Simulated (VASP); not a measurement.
# Rh (Fm-3m) in VASP: notebook

Runs on Rh. Level: PBE. Tasks: single point, relaxation of cell and atoms.

Program: VASP 6.6.1. These are calculated values, not measurements. Logs are shortened: lines on timing, memory, paths and dates and some standing lists are left out, and cuts for length are marked.

## 1. The cell of the first run

It takes space group Fm-3m (No. 225, cubic). The conventional cell has a = 3.780 Å, b = 3.780 Å, c = 3.780 Å, α = 90.00°, β = 90.00°, γ = 90.00°. Rh (site symmetry m-3m) has 12 Rh at 2.67 Å within 3.5 Å.

## 2. Single point, PBE

Input file INCAR:

```
SYSTEM = Rh
PREC = Accurate
ENCUT = 500
EDIFF = 1E-6
ISMEAR = 0
SIGMA = 0.1
LREAL = .FALSE.
LASPH = .TRUE.
NELM = 120
ALGO = Normal
ISIF = 2
LWAVE = .FALSE.
LCHARG = .FALSE.
GGA = PE
NBANDS = 14
GGA_COMPAT = .FALSE.
```

Input file KPOINTS:

```
Automatic mesh
0
G
  8 8 8
  0 0 0
```

Input file POSCAR:

```
Rh
1.0
    0.0000000000      1.8900000000      1.8900000000
    1.8900000000      0.0000000000      1.8900000000
    1.8900000000      1.8900000000      0.0000000000
Rh
1
Direct
    0.0000000000      0.0000000000      0.0000000000
```

Potentials or basis: VASP PAW PBE potentials, release 64 (Rh_pv).

Run with:

```
$ cat potpaw_PBE.64/Rh_pv/POTCAR > POTCAR
$ mpirun -np 1 vasp_std > vasp.out
```

OUTCAR:

```text
SYSTEM = Rh
   PREC = Accurate
   ENCUT = 500
   EDIFF = 1E-6
   ISMEAR = 0
   LREAL = .FALSE.
   LASPH = .TRUE.
   NELM = 120
   ISIF = 2
   GGA = PE

 ion  position               nearest neighbor table
   1  0.000  0.000  0.000-

  LATTYP: Found a face centered cubic cell.
 ALAT       =     3.7800000000

  Lattice vectors:

 A1 = (   0.0000000000,   1.8900000000,   1.8900000000)
 A2 = (   1.8900000000,   0.0000000000,   1.8900000000)
 A3 = (   1.8900000000,   1.8900000000,   0.0000000000)

Analysis of symmetry for initial positions (statically):
=====================================================================
 Subroutine PRICEL returns:
 Original cell was already a primitive cell.

 Routine SETGRP: Setting up the symmetry group for a
 face centered cubic supercell.

 Subroutine GETGRP returns: Found 48 space group operations
 (whereof 48 operations were pure point group operations)
 out of a pool of 48 trial point group operations.

The static configuration has the point symmetry O_h .

Analysis of symmetry for dynamics (positions and initial velocities):
=====================================================================
 Subroutine PRICEL returns:
 Original cell was already a primitive cell.

 Routine SETGRP: Setting up the symmetry group for a
 face centered cubic supercell.

 Subroutine GETGRP returns: Found 48 space group operations
 (whereof 48 operations were pure point group operations)
 out of a pool of 48 trial point group operations.

The dynamic configuration has the point symmetry O_h .

 Subroutine INISYM returns: Found 48 space group operations
 (whereof 48 operations are pure point group operations),
 and found     1 'primitive' translations

----------------------------------------------------------------------------------------

                                     Primitive cell

  volume of cell :      13.5025

  direct lattice vectors                    reciprocal lattice vectors
     0.000000000  1.890000000  1.890000000    -0.264550265  0.264550265  0.264550265
     1.890000000  0.000000000  1.890000000     0.264550265 -0.264550265  0.264550265
     1.890000000  1.890000000  0.000000000     0.264550265  0.264550265 -0.264550265

  length of vectors
     2.672863633  2.672863633  2.672863633     0.458214499  0.458214499  0.458214499

  position of ions in fractional coordinates (direct lattice)
     0.000000000  0.000000000  0.000000000

  ion indices of the primitive-cell ions
[... 81 lines left out ...]
   ISYM   =      2    0-nonsym 1-usesym 2-fastsym
   POTIM  = 0.5000    time-step for ionic-motion
   TEBEG  =    0.0;   TEEND  =   0.0 temperature during run
   PSTRESS=    0.0 pullay stress
   NELECT =      15.0000    total number of electrons
   NUPDOWN=      -1.0000    fix difference up-down
   EMIN   =  10.00;   EMAX   =-10.00  energy-range for DOS
   EFERMI =   0.00;   METHOD = LEGACY
   ISMEAR =     0;   SIGMA  =   0.10  broadening in eV -4-tet -1-fermi 0-gaus
   EFERMI_NEDOS =   21; number of points for ismear=-14 and -15
   IALGO  =     38    algorithm
   IMIX   =      4    mixing-type and parameters
     AMIX     =   0.40;   BMIX     =  1.00
     AMIX_MAG =   1.60;   BMIX_MAG =  1.00
  volume/ion in A,a.u.               =      13.50        91.12
  Fermi-wavevector in a.u.,A,eV,Ry     =   1.695509  3.204048 39.113361  2.874751
  Thomas-Fermi vector in A             =   2.776540
   LORBIT       =      0    0 simple, 1 ext, 2 COOP (PROOUT), +10 PAW based schemes
   GGA     = PE    functional components
   LHFCALC =     F    Hartree Fock is set to
   AEXX    =    0.0000 exact exchange contribution
   IVDW    =     0    specifies the selected vdW correction
   LEPSILON=     F    determine dielectric tensor
   LRPA    =     F    only Hartree local field effects (RPA)
 non-spin polarized calculation
 Gauss-broadening in eV      SIGMA  =   0.10
  energy-cutoff  :      500.00
  volume of cell :       13.50
 maximum number of plane-waves:       360
   NGX =  9   NGY =  9   NGZ =  9

 number of electron      15.0000006 magnetization

 Free energy of the ion-electron system (eV)
  ---------------------------------------------------
  ext. energy  EPLUGINS =         0.00000000
  ---------------------------------------------------
  free energy    TOTEN  =        -7.21070006 eV

  energy without entropy =       -7.20146928  energy(sigma->0) =       -7.20608467

 E-fermi :  12.2740     XC(G=0): -14.1435

 val. band max:       12.2479268716   @ k =  -0.3750   0.2500   0.0000
 cond. band min:      12.3424127625   @ k =   0.3750   0.0000   0.0000
 fundamental gap:      0.0944858909
 Fermi energy:        12.2740133636

 k-point     1 :       0.0000    0.0000    0.0000
  band No.  band energies     occupation
      1     -34.1369      2.00000
      2     -34.1369      2.00000
      3     -34.1369      2.00000
      4       4.1466      2.00000
      5       9.0916      2.00000
      6       9.0916      2.00000
      7       9.0916      2.00000
      8      11.2483      2.00000
      9      11.2483      2.00000
     10      28.2105      0.00000
     11      32.7877      0.00000
     12      33.7878      0.00000
     13      33.7878      0.00000
     14      33.7878      0.00000
[... 377 lines left out ...]
      1     -34.8115      2.00000
      2     -34.4495      2.00000
      3     -34.3102      2.00000
      4       7.1246      2.00000
      5       7.9908      2.00000
      6       9.5243      2.00000
      7      10.1952      2.00000
      8      12.6523      0.00000
      9      17.7580      0.00000
     10      20.8573      0.00000
     11      28.4490      0.00000
     12      29.2906      0.00000
     13      32.7905      0.00000
     14      33.5881      0.00000

 [... further k-points ...]

------------------------ aborting loop because EDIFF is reached ----------------------------------------

  FORCE on cell =-STRESS in cart. coord.  units (eV):
  Direction    XX          YY          ZZ          XY          YZ          ZX
  --------------------------------------------------------------------------------------
  -------------------------------------------------------------------------------------
  Total        1.0268409      1.0268409      1.0268409     -0.0000000      0.0000000      0.0000000
  in kB      121.8423640    121.8423640    121.8423640     -0.0000000      0.0000000      0.0000000
  external PRESSURE =     121.8423640 kB  Pullay stress =       0.0000000 kB

 VOLUME and BASIS-vectors are now :
 -----------------------------------------------------------------------------
  energy-cutoff  :      500.00
  volume of cell :       13.50
      direct lattice vectors                 reciprocal lattice vectors
     0.000000000  1.890000000  1.890000000    -0.264550265  0.264550265  0.264550265
     1.890000000  0.000000000  1.890000000     0.264550265 -0.264550265  0.264550265
     1.890000000  1.890000000  0.000000000     0.264550265  0.264550265 -0.264550265

 POSITION                                       TOTAL-FORCE (eV/Angst)
 -----------------------------------------------------------------------------------
      0.00000      0.00000      0.00000         0.000000      0.000000      0.000000
 -----------------------------------------------------------------------------------
    total drift:                                0.000000      0.000000      0.000000

  FREE ENERGIE OF THE ION-ELECTRON SYSTEM (eV)
  ---------------------------------------------------
  free  energy   TOTEN  =        -7.2107000584 eV

  energy  without entropy=       -7.2014692827  energy(sigma->0) =       -7.20608467
```

OSZICAR:

```text
N       E                     dE             d eps       ncg     rms          rms(c)
DAV:   1     0.114734082611E+03    0.11473E+03   -0.85880E+03   812   0.112E+03
DAV:   2    -0.625983160131E+01   -0.12099E+03   -0.11550E+03   896   0.335E+02
DAV:   3    -0.768189906126E+01   -0.14221E+01   -0.14189E+01   926   0.398E+01
DAV:   4    -0.768700052643E+01   -0.51015E-02   -0.51006E-02   968   0.243E+00
DAV:   5    -0.768704348409E+01   -0.42958E-04   -0.42957E-04   932   0.197E-01    0.107E+01
DAV:   6    -0.722891232754E+01    0.45813E+00   -0.87439E-01   830   0.122E+01    0.391E+00
DAV:   7    -0.721414448099E+01    0.14768E-01   -0.13042E-02   914   0.141E+00    0.187E+00
DAV:   8    -0.721075686182E+01    0.33876E-02   -0.21121E-03   866   0.623E-01    0.155E-01
DAV:   9    -0.721069918059E+01    0.57681E-04   -0.38490E-05   872   0.815E-02    0.106E-02
DAV:  10    -0.721070029468E+01   -0.11141E-05   -0.22512E-06   900   0.176E-02    0.259E-03
DAV:  11    -0.721070005837E+01    0.23631E-06   -0.40276E-08   424   0.251E-03
   1 F= -.72107001E+01 E0= -.72060847E+01  d E =-.923078E-02
```

Run time: 5.5 s. Hardware: 1 thread of Intel Xeon (Emerald Rapids), shared host; peak memory 0.12 GiB.

Results:

```yaml
Free_energy: -7.2107 eV
Pressure: 12.2 GPa
Band_gap_on_the_k_mesh: zero (an odd number of electrons rules out a gap without spin polarisation)
```

Levels at points of the mesh, in eV from the Fermi level:
| k point | band 4 | band 5 | band 6 | band 7 | band 8 | band 9 | band 10 | band 11 |
| --- | --- | --- | --- | --- | --- | --- | --- | --- |
| (0.00, 0.00, 0.00) | -8.13 | -3.18 | -3.18 | -3.18 | -1.03 | -1.03 | 15.94 | 20.51 |
| (0.50, 0.00, 0.00) | -6.30 | -3.26 | -3.26 | 0.58 | 0.58 | 0.68 | 8.81 | 15.46 |
| (0.50, 0.50, 0.00) | -6.51 | -6.13 | 0.55 | 1.01 | 1.01 | 3.25 | 12.49 | 13.40 |

Caveat: the cell stands under pressure.

## 3. Single point, PBE

This run uses another cell than the first one, of 14.05 Å³/atom.

Input file INCAR:

```
SYSTEM = Rh
PREC = Accurate ; ENCUT = 500
EDIFF = 1E-6 ; ISMEAR = 0
SIGMA = 0.1 ; LREAL = .FALSE.
LASPH = .TRUE. ; NELM = 120
ALGO = Normal ; ISIF = 2
LWAVE = .FALSE. ; LCHARG = .TRUE.
GGA = PE ; LELF = .TRUE.
LVHAR = .TRUE. ; NBANDS = 14
GGA_COMPAT = .FALSE.
```

Input file KPOINTS:

```
Automatic mesh
0
G
  18 18 18
  0 0 0
```

Input file POSCAR:

```
Rh
1.0
    0.0000000000      1.9150505868      1.9150505868
    1.9150505868      0.0000000000      1.9150505868
    1.9150505868      1.9150505868      0.0000000000
Rh
1
Direct
    0.0000000000      0.0000000000      0.0000000000
```

Potentials or basis: VASP PAW PBE potentials, release 64 (Rh_pv).

Run with:

```
$ cat potpaw_PBE.64/Rh_pv/POTCAR > POTCAR
$ mpirun -np 1 vasp_std > vasp.out
```

Wall time 31 s (1 thread of Intel Xeon 8481C, shared host); peak memory 0.15 GiB.

It converged, with:

```
Free energy            : -7.2617 eV
Pressure               : 0.0 GPa
Band gap on the k mesh : zero (an odd number of electrons rules out a gap without spin polarisation)
```

Levels at points of the mesh, in eV from the Fermi level:
| k point | band 5 | band 6 | band 7 | band 8 | band 9 | band 10 |
| --- | --- | --- | --- | --- | --- | --- |
| (0.00, 0.00, 0.00) | -2.98 | -2.98 | -2.98 | -0.97 | -0.97 | 16.01 |
| (0.50, 0.00, 0.00) | -3.06 | -3.06 | 0.54 | 0.54 | 0.76 | 8.42 |
| (0.50, 0.50, 0.00) | -5.76 | 0.51 | 0.94 | 0.94 | 3.24 | 12.00 |

## 4. Relaxation of cell and atoms, PBE

Input file INCAR:

```
ALGO = Normal
EDIFF = 1E-7
EDIFFG = -0.05
ENCUT = 500
GGA = PE
GGA_COMPAT = F
IBRION = 2
ISIF = 3
ISMEAR = 0
LASPH = T
LCHARG = F
LREAL = F
LWAVE = F
NELM = 120
NELMIN = 4
NSW = 100
PREC = Accurate
SIGMA = 0.1
```

Input file KPOINTS:

```
k-points
0
Gamma
  8 8 8
```

Input file POSCAR:

```
Rh
1.0
    0.0000000000      1.8900000000      1.8900000000
    1.8900000000      0.0000000000      1.8900000000
    1.8900000000      1.8900000000      0.0000000000
Rh
1
Direct
    0.0000000000      0.0000000000      0.0000000000
```

Run with:

```
$ cat potpaw_PBE.64/Rh_pv/POTCAR > POTCAR
$ mpirun -np 1 vasp_std > vasp.out
```

Wall time 7.9 s (1 thread of Intel Xeon 8481C, shared host); peak memory 0.13 GiB.

It converged, with:

| Property | Result |
| --- | --- |
| Free energy | -7.2322 eV |
| Relaxed volume | 14.12 Å³/atom |
| Relaxed cell | a = 2.713 Å, b = 2.713 Å, c = 2.713 Å, α = 60.00°, β = 60.00°, γ = 60.00° |
| Space group after relaxing (to 0.1 Å) | Fm-3m (No. 225) |
| Energy gained by relaxing | 21.5 meV/atom |
| Ionic steps | 3 |
| Pressure after relaxing | -0.4 GPa |
| Band gap on the k mesh | zero (an odd number of electrons rules out a gap without spin polarisation) |

Step by step:
```
step  energy change (eV)  largest force (eV/Å)  pressure (GPa)  volume (Å³)
   1              0.0000                0.0000           12.18        13.50
   2              0.0835                0.0000          -20.02        15.61
   3             -0.0215                0.0000           -0.42        14.12
```

Final structure:
```
CELL_PARAMETERS angstrom
0.00000 1.91830 1.91830
1.91830 0.00000 1.91830
1.91830 1.91830 0.00000
ATOMIC_POSITIONS crystal
Rh 0.00000 0.00000 0.00000
```

Levels at points of the mesh, in eV from the Fermi level:
```
           k point  band 4  band 5  band 6  band 7  band 8  band 9  band 10  band 11
(0.00, 0.00, 0.00)   -7.80   -2.97   -2.97   -2.97   -0.96   -0.96    15.97    20.64
(0.50, 0.00, 0.00)   -5.92   -3.04   -3.04    0.53    0.53    0.73     8.35    15.47
(0.50, 0.50, 0.00)   -6.08   -5.73    0.51    0.93    0.93    3.20    11.92    13.14
```

## 5. The runs side by side

| task | cell | k mesh | gap on the mesh (eV) | pressure (GPa) |
| --- | --- | --- | --- | --- |
| single point | a = 2.673 Å, angles 60.0°, 1 atom | 8 × 8 × 8 | none | 12.2 |
| single point | a = 2.708 Å, angles 60.0°, 1 atom | 18 × 18 × 18 | none | 0.0 |
| relaxation of cell and atoms | relaxed from a = 2.673 Å, angles 60.0°, 1 atom | 8 × 8 × 8 | none | -0.4 |

Alike in all rows: level PBE; potentials or basis VASP PAW PBE potentials, release 64 (Rh_pv); no spin polarisation; cutoff (eV) 500; smearing gaussian 0.1 eV.

Caveats: the cell stands under pressure (at least some runs).

Absolute energies hang on the potentials; compare differences alone.

The gap in the log of VASP goes by the Fermi energy; the results here count the filled bands.